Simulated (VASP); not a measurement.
Set up this calculation in VASP 6.6.1, as the native input.

| Property | Result |
| --- | --- |
| Task | single point |
| Functional | PBE |
| Potentials or basis | VASP PAW PBE potentials, release 64 (K_sv, Br) |
| Cutoff | 520 eV |
| k mesh | 10 × 10 × 10 |
| Occupations | gaussian, width 0.1 eV |
| Spin | no spin polarisation |
| Dipole correction | no |
| Further INCAR settings | ALGO = Normal; EDIFF = 1e-06; NBANDS = 23 |

The structure of KBr3 lies in POSCAR:

```
KBr3
1.0
    4.3040229866      0.0000000000      0.0000000000
    0.0000000000      4.3040229866      0.0000000000
    0.0000000000      0.0000000000      8.4408138781
K Br
1 3
Direct
    0.0000000000      0.0000000000      0.0000000000
    0.5000000000      0.5000000000      0.0000000000
    0.0000000000      0.5000000000      0.5000000000
    0.5000000000      0.0000000000      0.5000000000
```

The cell was generated, and may not be a known phase.

The input as run:

INCAR

```
PREC = Accurate ; ENCUT = 520
EDIFF = 1E-6 ; ISMEAR = 0
SIGMA = 0.1 ; LREAL = F
LASPH = T ; NELM = 80
ALGO = Normal ; ISIF = 2
LWAVE = F ; LCHARG = T
GGA = PE ; LELF = T
LVHAR = T ; NBANDS = 23
```

KPOINTS

```
Automatic mesh
0
Gamma
  10 10 10
```

Potentials or basis: VASP PAW PBE potentials, release 64 (K_sv, Br).

The run is started by

```console
$ cat potpaw_PBE.64/K_sv/POTCAR potpaw_PBE.64/Br/POTCAR > POTCAR
$ mpirun -np 1 vasp_std > vasp.out
```

It gave:

- Pressure: 0.0 GPa
- Band gap on the k mesh: zero (bands 15 and 16 overlap by 1.56 eV)

Wall time 3.4 min on 1 thread of Intel(R) Xeon(R) 6975P-C (Granite Rapids) (shared host), peak memory 0.51 GiB.
